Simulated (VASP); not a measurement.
# Mn (R-3) in VASP: further runs, part 2 of 2

VASP 6.6.1.

## 3. Single point, PBE

INCAR

```
PREC = Accurate
ENCUT = 520
EDIFF = 1E-6
ISMEAR = 0
SIGMA = 0.1
LREAL = F
LASPH = T
NELM = 80
ALGO = Fast
ISIF = 2
LWAVE = F
LCHARG = F
GGA = PE
NBANDS = 48
```

KPOINTS

```
regular mesh
0
Gamma
  9 9 9
```

POSCAR

```
Mn
1.0
    4.8259010386      2.7862352637      0.8535160368
   -4.8259010386      2.7862352637      0.8535160368
    0.0000000000     -5.5724705275      0.8535160368
Mn
6
Direct
    0.4603104272      0.2269702825      0.0550441991
    0.0550441991      0.4603104272      0.2269702825
    0.2269702825      0.0550441991      0.4603104272
    0.5396895728      0.7730297175      0.9449558009
    0.9449558009      0.5396895728      0.7730297175
    0.7730297175      0.9449558009      0.5396895728
```

Potentials or basis: VASP PAW PBE potentials, release 64 (Mn_pv).

Command:

```
$ cat potpaw_PBE.64/Mn_pv/POTCAR > POTCAR
$ mpirun -np 1 vasp_std > vasp.out
```

OUTCAR:

```text
PREC = Accurate
   ENCUT = 520
   EDIFF = 1E-6
   ISMEAR = 0
   LREAL = F
   LASPH = T
   NELM = 80
   ISIF = 2
   GGA = PE

 ion  position               nearest neighbor table
   1  0.460  0.227  0.055-   5 2.34   6 2.34   6 2.35   5 2.35   2 2.36   3 2.36   4 2.64   3 2.79
                             2 2.79
   2  0.055  0.460  0.227-   4 2.34   6 2.34   6 2.35   4 2.35   1 2.36   3 2.36   5 2.64   3 2.79
                             1 2.79
   3  0.227  0.055  0.460-   4 2.34   5 2.34   5 2.35   4 2.35   2 2.36   1 2.36   6 2.64   1 2.79
                             2 2.79
   4  0.540  0.773  0.945-   2 2.34   3 2.34   3 2.35   2 2.35   5 2.36   6 2.36   1 2.64   6 2.79
                             5 2.79
   5  0.945  0.540  0.773-   1 2.34   3 2.34   3 2.35   1 2.35   4 2.36   6 2.36   2 2.64   6 2.79
                             4 2.79
   6  0.773  0.945  0.540-   1 2.34   2 2.34   2 2.35   1 2.35   5 2.36   4 2.36   3 2.64   4 2.79
                             5 2.79

  LATTYP: Found a trigonal (rhomboedric) cell.
 ALAT       =     5.6374566432
 COS(alpha) =    -0.4656166490

  Lattice vectors:

 A1 = (   4.8259010386,   2.7862352637,   0.8535160368)
 A2 = (  -4.8259010386,   2.7862352637,   0.8535160368)
 A3 = (   0.0000000000,  -5.5724705275,   0.8535160368)

Analysis of symmetry for initial positions (statically):
=====================================================================
 Subroutine PRICEL returns:
 Original cell was already a primitive cell.

 Routine SETGRP: Setting up the symmetry group for a
 trigonal (rhombohedral) supercell.

 Subroutine GETGRP returns: Found  6 space group operations
 (whereof  6 operations were pure point group operations)
 out of a pool of 12 trial point group operations.

The static configuration has the point symmetry S_6 .

Analysis of symmetry for dynamics (positions and initial velocities):
=====================================================================
 Subroutine PRICEL returns:
 Original cell was already a primitive cell.

 Routine SETGRP: Setting up the symmetry group for a
 trigonal (rhombohedral) supercell.
[... 133 lines left out ...]
     AMIX_MAG =   1.60;   BMIX_MAG =  1.00
  volume/ion in A,a.u.               =      11.48        77.45
  Fermi-wavevector in a.u.,A,eV,Ry     =   1.706554  3.224919 39.624600  2.912326
  Thomas-Fermi vector in A             =   2.785569
   LORBIT       =      0    0 simple, 1 ext, 2 COOP (PROOUT), +10 PAW based schemes
   GGA     = PE    functional components
   LHFCALC =     F    Hartree Fock is set to
   AEXX    =    0.0000 exact exchange contribution
   IVDW    =     0    specifies the selected vdW correction
   LEPSILON=     F    determine dielectric tensor
   LRPA    =     F    only Hartree local field effects (RPA)
 non-spin polarized calculation
 RMM-DIIS sequential band-by-band and
 Gauss-broadening in eV      SIGMA  =   0.10
  energy-cutoff  :      520.00
  volume of cell :       68.86
 maximum number of plane-waves:      1871
 NGX is ok and might be reduce to    42
   NGX = 21   NGY = 21   NGZ = 21

 number of electron      78.0000024 magnetization

 Free energy of the ion-electron system (eV)
  ---------------------------------------------------
  ext. energy  EPLUGINS =         0.00000000
  ---------------------------------------------------
  free energy    TOTEN  =       -51.78731484 eV

  energy without entropy =      -51.73568577  energy(sigma->0) =      -51.76150031

 E-fermi :   9.6963     XC(G=0): -13.5260

 val. band max:        9.6951346099   @ k =   0.3333   0.1111   0.1111
 cond. band min:       9.7019421103   @ k =   0.3333   0.2222  -0.0000
 fundamental gap:      0.0068075004
 Fermi energy:         9.6963459454

 k-point     1 :       0.0000    0.0000    0.0000
  band No.  band energies     occupation
      1     -38.7556      2.00000
      2     -38.5979      2.00000
      3     -38.5949      2.00000
      4     -38.5949      2.00000
      5     -38.5059      2.00000
      6     -38.5059      2.00000
[... 1213 lines left out ...]
     47      11.1663      0.00000
     48      11.3946      0.00000

 [... further k-points ...]
[... 5 lines left out ...]
  --------------------------------------------------------------------------------------
  -------------------------------------------------------------------------------------
  Total       -0.0716442     -0.0716442     -0.0023204      0.0000002      0.0000000      0.0000000
  in kB       -1.6669873     -1.6669873     -0.0539892      0.0000048      0.0000000      0.0000000
  external PRESSURE =      -1.1293213 kB  Pullay stress =       0.0000000 kB

 VOLUME and BASIS-vectors are now :
 -----------------------------------------------------------------------------
  energy-cutoff  :      520.00
  volume of cell :       68.86
      direct lattice vectors                 reciprocal lattice vectors
     4.825901039  2.786235264  0.853516037     0.103607595  0.059817873  0.390541383
    -4.825901039  2.786235264  0.853516037    -0.103607595  0.059817873  0.390541383
     0.000000000 -5.572470528  0.853516037     0.000000000 -0.119635746  0.390541383

 POSITION                                       TOTAL-FORCE (eV/Angst)
 -----------------------------------------------------------------------------------
      1.12608      1.60819      0.63359         0.004305     -0.001110      0.005078
     -1.95577      0.17111      0.63359        -0.001191      0.004284      0.005078
      0.82970     -1.77931      0.63359        -0.003114     -0.003173      0.005078
     -1.12608     -1.60819      1.92696        -0.004305      0.001110     -0.005078
      1.95577     -0.17111      1.92696         0.001191     -0.004284     -0.005078
     -0.82970      1.77931      1.92696         0.003114      0.003173     -0.005078
 -----------------------------------------------------------------------------------
    total drift:                               -0.000000     -0.000000      0.000000

  FREE ENERGIE OF THE ION-ELECTRON SYSTEM (eV)
  ---------------------------------------------------
  free  energy   TOTEN  =       -51.7873148414 eV

  energy  without entropy=      -51.7356857705  energy(sigma->0) =      -51.76150031
```

OSZICAR:

```text
N       E                     dE             d eps       ncg     rms          rms(c)
DAV:   1     0.104011840621E+04    0.10401E+04   -0.44611E+04 12312   0.229E+03
DAV:   2     0.236390417517E+02   -0.10165E+04   -0.98779E+03 12000   0.652E+02
DAV:   3    -0.573654527443E+02   -0.81004E+02   -0.76720E+02 14064   0.192E+02
DAV:   4    -0.605310407737E+02   -0.31656E+01   -0.29129E+01 14888   0.357E+01
DAV:   5    -0.606136884004E+02   -0.82648E-01   -0.81720E-01 12856   0.620E+00    0.302E+01
RMM:   6    -0.514042332075E+02    0.92095E+01   -0.62228E+01 12026   0.566E+01    0.341E+00
RMM:   7    -0.517188181627E+02   -0.31458E+00   -0.57573E+00 13847   0.124E+01    0.180E+00
RMM:   8    -0.517819143938E+02   -0.63096E-01   -0.11611E+00 14529   0.372E+00    0.928E-01
RMM:   9    -0.517871898732E+02   -0.52755E-02   -0.27222E-01 12777   0.350E+00    0.761E-01
RMM:  10    -0.517863077623E+02    0.88211E-03   -0.64289E-02 15503   0.129E+00    0.276E-01
RMM:  11    -0.517871748030E+02   -0.86704E-03   -0.18965E-02 17387   0.604E-01    0.119E-01
RMM:  12    -0.517874696458E+02   -0.29484E-03   -0.24858E-03 15857   0.260E-01    0.146E-01
RMM:  13    -0.517872367382E+02    0.23291E-03   -0.19427E-03 14168   0.294E-01    0.155E-02
RMM:  14    -0.517873100601E+02   -0.73322E-04   -0.70407E-04 16677   0.102E-01    0.108E-02
RMM:  15    -0.517873191568E+02   -0.90967E-05   -0.92882E-05 16976   0.411E-02    0.100E-02
RMM:  16    -0.517873146362E+02    0.45205E-05   -0.20652E-05 12197   0.241E-02    0.270E-03
RMM:  17    -0.517873148414E+02   -0.20515E-06   -0.72977E-06 11783   0.908E-03
   1 F= -.51787315E+02 E0= -.51761500E+02  d E =-.516291E-01
```

stdout:

```text
POSCAR found type information on POSCAR Mn
 POSCAR found :  1 types and       6 ions
 scaLAPACK will be used
 LDA part: xc-table for (Slater+PW92), standard interpolation
 POSCAR, INCAR and KPOINTS ok, starting setup
 FFT: planning ... GRIDC
 FFT: planning ... GRID_SOFT
 FFT: planning ... GRID
 WAVECAR not read
 entering main loop
```

Wall time 28 min (1 thread of Intel Xeon 8259CL, shared host); peak memory 0.41 GiB.

Results:

```
Free energy            : -51.7873 eV
Pressure               : -0.1 GPa
Largest force          : 0.007 eV/Å
Band gap on the k mesh : zero (bands 39 and 40 overlap by 0.94 eV)
```

Forces on the atoms (eV/Å):
```
Mn   0.004 -0.001  0.005
Mn  -0.001  0.004  0.005
Mn  -0.003 -0.003  0.005
Mn  -0.004  0.001 -0.005
Mn   0.001 -0.004 -0.005
Mn   0.003  0.003 -0.005
```

Levels at points of the mesh, in eV from the Fermi level:
```
           k point  band 36  band 37  band 38  band 39  band 40  band 41  band 42  band 43
(0.00, 0.00, 0.00)    -0.52    -0.51    -0.51    -0.49    -0.39    -0.20     0.22     0.22
```

Caveat: the run has no spin polarisation. Spin polarisation is off, so any magnetic state and its effect on volume and gap are missing.
